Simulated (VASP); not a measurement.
Set up this calculation in VASP 6.6.1, as the native input.

```
Task                   : single point
Functional             : PBE
Potentials or basis    : VASP PAW PBE potentials, release 64 (Li_sv, Tl_d, B)
Cutoff                 : 1000 eV
k mesh                 : 12 × 12 × 10
Occupations            : gaussian, width 0.1 eV
Spin                   : no spin polarisation
Dipole correction      : no
Second try             : not_converged
Further INCAR settings : ALGO = All; EDIFF = 1e-06; NBANDS = 19
```

The structure of Li2TlB lies in POSCAR:

```
Li2TlB
1.0
    3.7198983179      0.0000000000      0.0000000000
    0.0000000000      3.7198983179      0.0000000000
    0.0000000000      0.0000000000      5.1603954481
Li Tl B
2 1 1
Direct
    0.0000000000      0.0000000000      0.0000000000
    0.5000000000      0.5000000000      0.5000000000
    0.5000000000      0.5000000000      0.0000000000
    0.0000000000      0.0000000000      0.5000000000
```

The cell was generated, and may not be a known phase.

These files were run (other wordings do the same):

INCAR

```
SYSTEM = Li2TlB
ALGO     = All            ! electronic algorithm
EDIFF    = 1E-6           ! SCF threshold, eV
ENCUT    = 1000           ! plane-wave cutoff, eV
GGA      = PE             ! functional
GGA_COMPAT= .FALSE.      
ISEARCH  = 1            
ISIF     = 2              ! what is computed and relaxed
ISMEAR   = 0              ! smearing method
KPAR     = 4            
LASPH    = .TRUE.         ! aspherical terms in the spheres
LCHARG   = .TRUE.         ! write CHGCAR
LREAL    = .FALSE.        ! projectors in reciprocal space
LVHAR    = .TRUE.       
LWAVE    = .FALSE.        ! write WAVECAR
NBANDS   = 19             ! bands
NELM     = 300            ! most SCF steps
PREC     = Accurate       ! precision mode
SIGMA    = 0.1            ! smearing width, eV
```

KPOINTS

```
k-points
0
G
  12 12 10
  0 0 0
```

Potentials or basis: VASP PAW PBE potentials, release 64 (Li_sv, Tl_d, B).

Launch:

```bash
$ cat potpaw_PBE.64/Li_sv/POTCAR potpaw_PBE.64/Tl_d/POTCAR potpaw_PBE.64/B/POTCAR > POTCAR
$ mpirun -np 4 vasp_std > vasp.out
```

It gave:

- Pressure: 0.0 GPa
- Band gap on the k mesh: zero (bands 11 and 12 overlap by 2.52 eV)

Caveat: spin-orbit coupling is left out, which moves the levels of the heavy elements.

It took 100 s on 4 MPI ranks on Intel(R) Xeon(R) 6975P-C (Granite Rapids) (shared host), peak memory 1.2 GiB a rank.
